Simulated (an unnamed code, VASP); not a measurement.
One calculation of NaCl, two programs

Contents of POSCAR:

```
NaCl
1.0
    3.8128150678      0.0000000000      0.0000000000
   -1.9064075339      3.3019947087      0.0000000000
    0.0000000000      0.0000000000      6.5992917754
Na Cl
2 2
Direct
    0.0000000000      0.0000000000      0.0000000000
    0.0000000000      0.0000000000      0.5000000000
    0.3333333333      0.6666666667      0.2500000000
    0.6666666667      0.3333333333      0.7500000000
```

Contents of INCAR.step1:

```
PREC = Accurate
ENCUT = 520
ISMEAR = 0
SIGMA = 0.01
LREAL = False
LASPH = True
NELM = 80
NBANDS = 22
GGA = PE
ALGO = Normal
EDIFF = 1E-4
LWAVE = True
LCHARG = False
```

The input INCAR.step2:

```
PREC = Accurate
ENCUT = 520
EDIFF = 1E-6
ISMEAR = 0
SIGMA = 0.01
LREAL = False
LASPH = True
NELM = 80
ALGO = Normal
ISIF = 2
LWAVE = False
LCHARG = False
METAGGA = R2SCAN
LMIXTAU = True
NBANDS = 22
ISTART = 1
```

KPOINTS

```
Automatic mesh
0
Gamma
  6 6 4
```

Input for the unnamed code:

```yaml
crystal:
  lattice:
    - [3.8128150678, 0.0, 0.0]
    - [-1.9064075339, 3.3019947087, 0.0]
    - [0.0, 0.0, 6.5992917754]
  atoms:
    - { symbol: Na, position: [0.0, 0.0, 0.0] }
    - { symbol: Na, position: [0.0, 0.0, 0.5] }
    - { symbol: Cl, position: [0.3333333333, 0.6666666667, 0.25] }
    - { symbol: Cl, position: [0.6666666667, 0.3333333333, 0.75] }
kpoints:
  mp_grid: { grid: [6, 6, 4] }
hamiltonian:
  xc: r2scan
scf:
  occupations: { method: fixed }
  n_extra_bands: 5
output:
  forces: true
  stress: true
  eigenvalues: true
```

Alike in both runs: task single point; functional r2SCAN; k mesh 6 × 6 × 4; no spin polarisation.

|  | VASP | unnamed code |
| --- | --- | --- |
| version | VASP 6.6.1 | unnamed code |
| potentials or method | VASP PAW PBE potentials, release 64 (Na_pv, Cl) | plane waves, PAW |
| plane-wave cutoff (eV) | 520 | 500 |
| occupations | gaussian, width 0.01 eV | fixed |
| valence electrons in the cell | 28 | 32 |

```tsv
	VASP	unnamed code	unnamed code less VASP
gap on the k mesh at the Fermi level (eV)	6.16	6.13	-0.025
pressure (GPa)	1.7	2.0	+0.32
traceless stress, the component that is largest in VASP (GPa)	0.12	0.07	-0.046
```

VASP's potentials were made for PBE, not for r2SCAN. VASP's potentials hold 28 valence electrons a cell and the unnamed code's 32, so a difference there can come from the potentials and not from the codes.

Run times:

- unnamed code: 2.6 s of wall time on 2 threads of an Arm Neoverse V2, started by `dft run input.yaml --threads 2 --pin off --max-ram 2764MiB --backend cpu --events-out ev --progress --plain --runs-dir out`.

Each time is that of a single run on a shared host, so it is rough. A run may also have computed things that aren't shown. The unnamed code was a development build. These times show the scale of the cost.
